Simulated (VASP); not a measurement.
# PmBi (Pm-3m) in VASP: further runs

Runs on PmBi. Level: PBE+U. Tasks: single point.

Everything below comes from runs of VASP 6.6.1. Logs are shortened: lines on timing, memory, paths and dates and some standing lists are left out, and cuts for length are marked.

### 1 The cell of the first run

The structure is cubic, space group Pm-3m (No. 221). Conventional cell: a = 4.078 Å, b = 4.078 Å, c = 4.078 Å, α = 90.00°, β = 90.00°, γ = 90.00°. Pm (site symmetry m-3m) has 8 Bi at 3.53 Å and 6 Pm at 4.08 Å within 4.6 Å. Bi (site symmetry m-3m) has 8 Pm at 3.53 Å and 6 Bi at 4.08 Å within 4.6 Å.

### 2 Single point, PBE+U, collinear spin, ferromagnetic start (33.90 Å³/atom)

The input, INCAR:

```
PREC = Accurate
ENCUT = 600
EDIFF = 1E-6
ISMEAR = 0
SIGMA = 0.05
LREAL = False
LASPH = True
NELM = 200
ALGO = Normal
ISIF = 2
LWAVE = False
LCHARG = True
ISPIN = 2
MAGMOM = 5.42 0
LORBIT = 11
LMAXMIX = 6
LDAU = True
LDAUTYPE = 2
LDAUL = 3 -1
LDAUU = 6 0
LDAUJ = 0 0
LDAUPRINT = 1
GGA = PE
LELF = True
LVHAR = True
NBANDS = 26
GGA_COMPAT = False
```

The input, KPOINTS:

```
Automatic mesh
0
Gamma
  8 8 8
```

The input, POSCAR:

```
PmBi
1.0
    4.0776354791      0.0000000000      0.0000000000
    0.0000000000      4.0776354791      0.0000000000
    0.0000000000      0.0000000000      4.0776354791
Pm Bi
1 1
Direct
    0.0000000000      0.0000000000      0.0000000000
    0.5000000000      0.5000000000      0.5000000000
```

Potentials or basis: VASP PAW PBE potentials, release 64 (Pm, Bi_d).

Command:

```
> cat potpaw_PBE.64/Pm/POTCAR potpaw_PBE.64/Bi_d/POTCAR > POTCAR
> mpirun -np 1 vasp_std > vasp.out
```

OUTCAR:

```text
PREC = Accurate
   ENCUT = 600
   EDIFF = 1E-6
   ISMEAR = 0
   LREAL = False
   LASPH = True
   NELM = 200
   ISIF = 2
   ISPIN = 2
   LORBIT = 11
   GGA = PE

 ion  position               nearest neighbor table
   1  0.000  0.000  0.000-   2 3.53   2 3.53   2 3.53   2 3.53   2 3.53   2 3.53   2 3.53   2 3.53

   2  0.500  0.500  0.500-   1 3.53   1 3.53   1 3.53   1 3.53   1 3.53   1 3.53   1 3.53   1 3.53

  LATTYP: Found a simple cubic cell.
 ALAT       =     4.0776354791

  Lattice vectors:

 A1 = (   4.0776354791,   0.0000000000,   0.0000000000)
 A2 = (   0.0000000000,   4.0776354791,   0.0000000000)
 A3 = (   0.0000000000,   0.0000000000,   4.0776354791)

Analysis of symmetry for initial positions (statically):
=====================================================================
 Subroutine PRICEL returns:
 Original cell was already a primitive cell.

 Routine SETGRP: Setting up the symmetry group for a
 simple cubic supercell.

 Subroutine GETGRP returns: Found 48 space group operations
 (whereof 48 operations were pure point group operations)
 out of a pool of 48 trial point group operations.

The static configuration has the point symmetry O_h .

Analysis of symmetry for dynamics (positions and initial velocities):
=====================================================================
 Subroutine PRICEL returns:
 Original cell was already a primitive cell.

 Routine SETGRP: Setting up the symmetry group for a
 simple cubic supercell.

 Subroutine GETGRP returns: Found 48 space group operations
 (whereof 48 operations were pure point group operations)
 out of a pool of 48 trial point group operations.

[... 189 lines left out ...]
  o =  0.0075  v =  0.0000  0.0000  0.0000  0.0000  0.0000  0.0000  0.0000  0.0000  1.0000  0.0000 -0.0000  0.0000 -0.0000 -0.0000      0.0000  0.0000  0.0000  0.0000  0.0000  0.0000  0.0000  0.0000  0.0000  0.0000  0.0000  0.0000  0.0000  0.0000
  o =  0.0262  v =  0.0000 -0.0000  0.0000  0.0000  0.7885  0.0720  0.6108  0.0000  0.0000  0.0000  0.0000  0.0000  0.0000  0.0000      0.0000  0.0000  0.0000  0.0000  0.0000  0.0000  0.0000  0.0000  0.0000  0.0000  0.0000  0.0000  0.0000  0.0000
  o =  0.0262  v =  0.6124  0.0000 -0.7906 -0.0000 -0.0000  0.0000 -0.0000  0.0000  0.0000  0.0000  0.0000  0.0000  0.0000  0.0000      0.0000  0.0000  0.0000  0.0000  0.0000  0.0000  0.0000  0.0000  0.0000  0.0000  0.0000  0.0000  0.0000  0.0000
  o =  0.0262  v =  0.0000 -0.0000  0.0000 -0.0000  0.0569 -0.9974  0.0441  0.0000  0.0000  0.0000  0.0000  0.0000  0.0000  0.0000      0.0000  0.0000  0.0000  0.0000  0.0000  0.0000  0.0000  0.0000  0.0000  0.0000  0.0000  0.0000  0.0000  0.0000
  o =  0.9828  v =  0.0000 -0.0000 -0.0000  0.0279 -0.6121 -0.0000  0.7903  0.0000  0.0000  0.0000  0.0000  0.0000  0.0000  0.0000      0.0000  0.0000  0.0000  0.0000  0.0000  0.0000  0.0000  0.0000  0.0000  0.0000  0.0000  0.0000  0.0000  0.0000
  o =  0.9828  v = -0.7906  0.0000 -0.6124 -0.0000 -0.0000  0.0000 -0.0000  0.0000  0.0000  0.0000  0.0000  0.0000  0.0000  0.0000      0.0000  0.0000  0.0000  0.0000  0.0000  0.0000  0.0000  0.0000  0.0000  0.0000  0.0000  0.0000  0.0000  0.0000
  o =  0.9828  v =  0.0000  0.0000 -0.0000  0.9996  0.0171 -0.0000 -0.0221  0.0000  0.0000  0.0000  0.0000  0.0000  0.0000  0.0000      0.0000  0.0000  0.0000  0.0000  0.0000  0.0000  0.0000  0.0000  0.0000  0.0000  0.0000  0.0000  0.0000  0.0000
  o =  0.9846  v =  0.0000  1.0000  0.0000 -0.0000 -0.0000 -0.0000  0.0000  0.0000  0.0000  0.0000  0.0000  0.0000  0.0000  0.0000      0.0000  0.0000  0.0000  0.0000  0.0000  0.0000  0.0000  0.0000  0.0000  0.0000  0.0000  0.0000  0.0000  0.0000

 number of electron      30.0000015 magnetization       4.4697107

 Free energy of the ion-electron system (eV)
  ---------------------------------------------------
  ext. energy  EPLUGINS =         0.00000000
  ---------------------------------------------------
  free energy    TOTEN  =       -11.84794621 eV

  energy without entropy =      -11.84271300  energy(sigma->0) =      -11.84532961

 E-fermi :   6.5561     XC(G=0):  -9.8852

 val. band max:        6.5488673646   @ k =   0.5000   0.0000   0.0000
 cond. band min:       6.5722954555   @ k =   0.3750   0.2500   0.0000
 fundamental gap:      0.0234280909
 Fermi energy:         6.5560926295

 spin component 1

 k-point     1 :       0.0000    0.0000    0.0000
  band No.  band energies     occupation
      1     -34.0856      1.00000
      2     -15.4488      1.00000
      3     -15.4488      1.00000
      4     -15.4405      1.00000
      5     -15.4405      1.00000
      6     -15.4405      1.00000
[... 1385 lines left out ...]
     25      11.2599      0.00000
     26      12.0257      0.00000

 [... further k-points ...]
[... 5 lines left out ...]
  --------------------------------------------------------------------------------------
  -------------------------------------------------------------------------------------
  Total       -1.4316525     -1.4316525     -1.4316525     -0.0000000      0.0000000      0.0000000
  in kB      -33.8316359    -33.8316359    -33.8316359     -0.0000000      0.0000000      0.0000000
  external PRESSURE =     -33.8316359 kB  Pullay stress =       0.0000000 kB

 VOLUME and BASIS-vectors are now :
 -----------------------------------------------------------------------------
  energy-cutoff  :      600.00
  volume of cell :       67.80
      direct lattice vectors                 reciprocal lattice vectors
     4.077635479  0.000000000  0.000000000     0.245240166  0.000000000  0.000000000
     0.000000000  4.077635479  0.000000000     0.000000000  0.245240166  0.000000000
     0.000000000  0.000000000  4.077635479     0.000000000  0.000000000  0.245240166

 POSITION                                       TOTAL-FORCE (eV/Angst)
 -----------------------------------------------------------------------------------
      0.00000      0.00000      0.00000         0.000000      0.000000      0.000000
      2.03882      2.03882      2.03882         0.000000      0.000000      0.000000
 -----------------------------------------------------------------------------------
    total drift:                                0.000000      0.000000      0.000000

  FREE ENERGIE OF THE ION-ELECTRON SYSTEM (eV)
  ---------------------------------------------------
  free  energy   TOTEN  =       -11.8479462060 eV

  energy  without entropy=      -11.8427130042  energy(sigma->0) =      -11.84532961

 total charge

# of ion       s       p       d       f       tot
--------------------------------------------------
    1        2.007   5.546   0.554   4.025  12.133
    2        1.468   1.542   9.890   0.000  12.900
--------------------------------------------------
tot          3.475   7.089  10.444   4.025  25.033

 magnetization (x)

# of ion       s       p       d       f       tot
--------------------------------------------------
    1       -0.007   0.009   0.171   3.991   4.165
    2       -0.001  -0.042   0.005   0.000  -0.038
--------------------------------------------------
tot         -0.008  -0.033   0.176   3.991   4.126
```

stdout:

```text
POSCAR found type information on POSCAR PmBi
 POSCAR found :  2 types and       2 ions
 scaLAPACK will be used
 LDA part: xc-table for (Slater+PW92), standard interpolation
 POSCAR, INCAR and KPOINTS ok, starting setup
 FFT: planning ... GRIDC
 FFT: planning ... GRID_SOFT
 FFT: planning ... GRID
 WAVECAR not read
 entering main loop
```

Wall time 9 min (1 thread of Intel Xeon 8259CL, shared host); peak memory 0.33 GiB.

What came out:

| Quantity | Value |
| --- | --- |
| Free energy | -11.8479 eV |
| Pressure | -3.4 GPa |
| Net moment | 4.47 μB per cell |
| Site moments | Pm +4.17; Bi -0.04 μB |
| Valence electrons inside the program's atomic spheres | Pm 12.13; Bi 12.90 |

Levels at points of the mesh, in eV from the Fermi level:
Spin up:
| k point | band 15 | band 16 | band 17 | band 18 | band 19 | band 20 |
| --- | --- | --- | --- | --- | --- | --- |
| (0.00, 0.00, 0.00) | -0.69 | -0.69 | 0.07 | 0.07 | 0.07 | 0.57 |
| (0.50, 0.00, 0.00) | -4.36 | -0.64 | -0.64 | -0.23 | -0.01 | 0.11 |
| (0.50, 0.50, 0.00) | -2.43 | -2.43 | -0.75 | 0.15 | 0.15 | 0.15 |
| (0.50, 0.50, 0.50) | -3.23 | -3.23 | -3.23 | 0.14 | 0.14 | 0.14 |
Spin down:
```tsv
k point	band 10	band 11	band 12	band 13	band 14	band 15	band 16	band 17
(0.00, 0.00, 0.00)	-11.03	0.06	0.06	0.47	0.47	0.47	1.84	2.15
(0.50, 0.00, 0.00)	-10.19	-4.09	-0.42	-0.42	0.64	1.97	2.21	2.21
(0.50, 0.50, 0.00)	-10.02	-2.29	-2.29	-0.02	1.30	2.04	2.04	2.08
(0.50, 0.50, 0.50)	-9.40	-3.09	-3.09	-3.09	2.27	2.27	2.27	2.88
```

Eigenvalues of the final occupation matrices:
```tsv
site	spin	trace	eigenvalues
site 1 f	1	4.01	0.03 0.03 0.03 0.98 0.98 0.98 0.98
site 1 f	2	0.02	0.00 0.00 0.00 0.00 0.00 0.00 0.01
```

Caveat: the magnetic or orbital state may not be the lowest; the cell stands under tension; spin-orbit coupling is left out, which moves the levels of the heavy elements; the U is typed as a test and isn't derived for this compound. The state reached can hang on the start; a lower one may exist.

### 3 Single point, PBE+U, collinear spin, ferromagnetic start (34.30 Å³/atom)

This run uses another cell than the first one, of 34.30 Å³/atom.

The input, INCAR:

```
SYSTEM = PmBi
PREC = Accurate
ENCUT = 600
EDIFF = 1E-6
ISMEAR = 0
SIGMA = 0.05
LREAL = .FALSE.
LASPH = .TRUE.
NELM = 200
ALGO = Normal
ISIF = 2
LWAVE = .FALSE.
LCHARG = .TRUE.
ISPIN = 2
MAGMOM = 5.42 0
LORBIT = 11
LMAXMIX = 6
LDAU = .TRUE.
LDAUTYPE = 2
LDAUL = 3 -1
LDAUU = 6 0
LDAUJ = 0 0
LDAUPRINT = 1
GGA = PE
LELF = .TRUE.
LVHAR = .TRUE.
NBANDS = 26
GGA_COMPAT = .FALSE.
```

The input, KPOINTS:

```
regular mesh
0
G
  8 8 8
  0 0 0
```

The input, POSCAR:

```
PmBi
1.0
    4.0934765949      0.0000000000      0.0000000000
    0.0000000000      4.0934765949      0.0000000000
    0.0000000000      0.0000000000      4.0934765949
Pm Bi
1 1
Direct
    0.0000000000      0.0000000000      0.0000000000
    0.5000000000      0.5000000000      0.5000000000
```

Potentials or basis: VASP PAW PBE potentials, release 64 (Pm, Bi_d).

Command:

```
> cat potpaw_PBE.64/Pm/POTCAR potpaw_PBE.64/Bi_d/POTCAR > POTCAR
> mpirun -np 1 vasp_std > vasp.out
```

Run time: 11 min. Hardware: 1 thread of Intel Xeon 8259CL, shared host; peak memory 0.33 GiB.

The run converged. Its results:

- Free energy: -11.8311 eV
- Pressure: -3.6 GPa
- Net moment: 4.46 μB per cell
- Site moments: Pm +4.17; Bi -0.04 μB
- Valence electrons inside the program's atomic spheres: Pm 12.13; Bi 12.89

Levels at points of the mesh, in eV from the Fermi level:
Spin up:
```
           k point  band 15  band 16  band 17  band 18  band 19  band 20
(0.00, 0.00, 0.00)    -0.67    -0.67     0.06     0.06     0.06     0.56
(0.50, 0.00, 0.00)    -4.32    -0.63    -0.63    -0.21    -0.01     0.10
(0.50, 0.50, 0.00)    -2.41    -2.41    -0.74     0.14     0.14     0.15
(0.50, 0.50, 0.50)    -3.19    -3.19    -3.19     0.13     0.14     0.14
```
Spin down:
```
           k point  band 11  band 12  band 13  band 14  band 15  band 16
(0.00, 0.00, 0.00)     0.08     0.08     0.45     0.45     0.45     1.76
(0.50, 0.00, 0.00)    -4.06    -0.41    -0.41     0.65     1.99     2.22
(0.50, 0.50, 0.00)    -2.27    -2.27    -0.03     1.29     2.02     2.02
(0.50, 0.50, 0.50)    -3.05    -3.05    -3.05     2.28     2.28     2.28
```

Eigenvalues of the final occupation matrices:
```
    site  spin  trace                         eigenvalues
site 1 f     1   4.02  0.03 0.03 0.03 0.98 0.98 0.98 0.98
site 1 f     2   0.02  0.00 0.00 0.00 0.00 0.00 0.00 0.01
```

Caveat: the magnetic or orbital state may not be the lowest; the cell stands under tension; spin-orbit coupling is left out, which moves the levels of the heavy elements; the U is typed as a test and isn't derived for this compound. The state reached can hang on the start; a lower one may exist.

### 4 Single point, PBE+U, collinear spin, ferromagnetic start (35.00 Å³/atom)

This run uses another cell than the first one, of 35.00 Å³/atom.

The input, INCAR:

```
ALGO = Normal
EDIFF = 1E-6
ENCUT = 600
GGA = PE
GGA_COMPAT = F
ISIF = 2
ISMEAR = 0
ISPIN = 2
LASPH = T
LCHARG = T
LDAU = T
LDAUJ = 0 0
LDAUL = 3 -1
LDAUPRINT = 1
LDAUTYPE = 2
LDAUU = 6 0
LELF = T
LMAXMIX = 6
LORBIT = 11
LREAL = F
LVHAR = T
LWAVE = F
MAGMOM = 5.43 -0.01
NBANDS = 26
NELM = 200
PREC = Accurate
SIGMA = 0.05
```

The input, KPOINTS:

```
k-points
0
Gamma
  8 8 8
```

The input, POSCAR:

```
PmBi
1.0
    4.1211360596      0.0000000000      0.0000000000
    0.0000000000      4.1211360596      0.0000000000
    0.0000000000      0.0000000000      4.1211360596
Pm Bi
1 1
Direct
    0.0000000000      0.0000000000      0.0000000000
    0.5000000000      0.5000000000      0.5000000000
```

Command:

```
> cat potpaw_PBE.64/Pm/POTCAR potpaw_PBE.64/Bi_d/POTCAR > POTCAR
> mpirun -np 1 vasp_std > vasp.out
```

Run time: 9.9 min. Hardware: 1 thread of Intel Xeon 8259CL, shared host; peak memory 0.34 GiB.

Results (log left out):

```
Free energy                                           : -11.7972 eV
Pressure                                              : -4.3 GPa
Net moment                                            : 4.46 μB per cell
Site moments                                          : Pm +4.18; Bi -0.04 μB
Valence electrons inside the program's atomic spheres : Pm 12.13; Bi 12.88
```

Levels at points of the mesh, in eV from the Fermi level:
Spin up:
| k point | band 15 | band 16 | band 17 | band 18 | band 19 | band 20 |
| --- | --- | --- | --- | --- | --- | --- |
| (0.00, 0.00, 0.00) | -0.63 | -0.63 | 0.05 | 0.05 | 0.05 | 0.53 |
| (0.50, 0.00, 0.00) | -4.25 | -0.61 | -0.61 | -0.18 | -0.01 | 0.09 |
| (0.50, 0.50, 0.00) | -2.38 | -2.38 | -0.73 | 0.13 | 0.13 | 0.14 |
| (0.50, 0.50, 0.50) | -3.12 | -3.12 | -3.12 | 0.12 | 0.12 | 0.12 |
Spin down:
| k point | band 11 | band 12 | band 13 | band 14 | band 15 | band 16 |
| --- | --- | --- | --- | --- | --- | --- |
| (0.00, 0.00, 0.00) | 0.10 | 0.10 | 0.43 | 0.43 | 0.43 | 1.61 |
| (0.50, 0.00, 0.00) | -4.00 | -0.40 | -0.40 | 0.66 | 2.03 | 2.26 |
| (0.50, 0.50, 0.00) | -2.25 | -2.25 | -0.03 | 1.27 | 1.99 | 2.00 |
| (0.50, 0.50, 0.50) | -2.99 | -2.99 | -2.99 | 2.32 | 2.32 | 2.32 |

Eigenvalues of the final occupation matrices:
| site | spin | trace | eigenvalues |
| --- | --- | --- | --- |
| site 1 f | 1 | 4.04 | 0.03 0.03 0.03 0.98 0.98 0.98 0.98 |
| site 1 f | 2 | 0.02 | 0.00 0.00 0.00 0.00 0.00 0.00 0.01 |

Caveat: the magnetic or orbital state may not be the lowest; the cell stands under tension; spin-orbit coupling is left out, which moves the levels of the heavy elements; the U is typed as a test and isn't derived for this compound.

### 5 Single point, PBE+U, collinear spin, ferromagnetic start

This run uses another cell than the first one, of 35.00 Å³/atom.

The input, INCAR:

```
PREC = Accurate ; ENCUT = 600
EDIFF = 1E-6 ; ISMEAR = 0
SIGMA = 0.05 ; LREAL = F
LASPH = T ; NELM = 200
ALGO = Normal ; ISIF = 2
LWAVE = F ; LCHARG = F
ISPIN = 2 ; MAGMOM = 4 0
LORBIT = 11 ; LMAXMIX = 6
LDAU = T ; LDAUTYPE = 2
LDAUL = 3 -1 ; LDAUU = 6 0
LDAUJ = 0 0 ; LDAUPRINT = 1
GGA = PE ; NBANDS = 26
GGA_COMPAT = F
```

The input, KPOINTS:

```
regular mesh
0
Gamma
  8 8 8
```

POSCAR is that of step 4.

Command:

```
> cat potpaw_PBE.64/Pm/POTCAR potpaw_PBE.64/Bi_d/POTCAR > POTCAR
> mpirun -np 1 vasp_std > vasp.out
```

Run time: 7.5 min. Hardware: 1 thread of Intel Xeon 8259CL, shared host; peak memory 0.33 GiB.

The run converged. Its results:

- Free energy: -10.5359 eV
- Pressure: -1.6 GPa
- Net moment: 4.87 μB per cell
- Site moments: Pm +4.57; Bi +0.02 μB
- Valence electrons inside the program's atomic spheres: Pm 12.38; Bi 12.89

Levels at points of the mesh, in eV from the Fermi level:
Spin up:
```csv
k point,band 14,band 15,band 16,band 17,band 18,band 19,band 20,band 21,band 22,band 23
"(0.00, 0.00, 0.00)",-0.32,-0.32,-0.32,-0.05,-0.05,0.99,0.99,0.99,1.42,3.38
"(0.50, 0.00, 0.00)",-3.23,-0.35,-0.35,-0.04,0.05,0.05,0.48,3.34,3.57,4.24
"(0.50, 0.50, 0.00)",-2.16,-2.16,-0.20,-0.03,-0.03,0.09,1.34,2.07,2.11,2.11
"(0.50, 0.50, 0.50)",-2.96,-2.96,-2.96,-0.01,-0.01,-0.01,3.42,3.54,3.54,3.54
```
Spin down:
```
           k point  band 10  band 11  band 12  band 13  band 14  band 15  band 16  band 17
(0.00, 0.00, 0.00)   -10.87     0.51     0.51     0.61     0.61     0.61     1.88     4.18
(0.50, 0.00, 0.00)   -10.06    -3.83    -0.12    -0.12     1.15     4.33     4.46     4.61
(0.50, 0.50, 0.00)    -9.94    -2.08    -2.08     0.35     1.51     2.56     2.70     2.70
(0.50, 0.50, 0.50)    -9.38    -2.80    -2.80    -2.80     3.87     3.87     3.87     5.61
```

Eigenvalues of the final occupation matrices:
| site | spin | trace | eigenvalues |
| --- | --- | --- | --- |
| site 1 f | 1 | 4.53 | 0.01 0.52 0.52 0.52 0.98 0.98 0.98 |
| site 1 f | 2 | 0.01 | 0.00 0.00 0.00 0.00 0.00 0.00 0.00 |

Caveat: the magnetic or orbital state may not be the lowest; spin-orbit coupling is left out, which moves the levels of the heavy elements; the U is typed as a test and isn't derived for this compound. The state reached can hang on the start; a lower one may exist.

### 6 The runs side by side

```tsv
cell	gap on the mesh (eV)	pressure (GPa)	moment (μB)
a = 4.078 Å, 2 atoms	none	-3.4	4.47
a = 4.093 Å, 2 atoms	none	-3.6	4.46
a = 4.121 Å, 2 atoms	none	-1.6	4.87
```

Alike in all rows: task single point; level PBE+U; potentials or basis VASP PAW PBE potentials, release 64 (Pm, Bi_d); spin collinear, ferromagnetic start; Pm f U = 6.0 eV; k mesh 8 × 8 × 8; cutoff (eV) 600; smearing gaussian 0.05 eV.

Caveats: the magnetic or orbital state may not be the lowest; spin-orbit coupling is left out, which moves the levels of the heavy elements; the U is typed as a test and isn't derived for this compound; the cell stands under tension (at least some runs).

Absolute energies hang on the potentials; compare differences alone.

The gap in the log of VASP goes by the Fermi energy; the results here count the filled bands.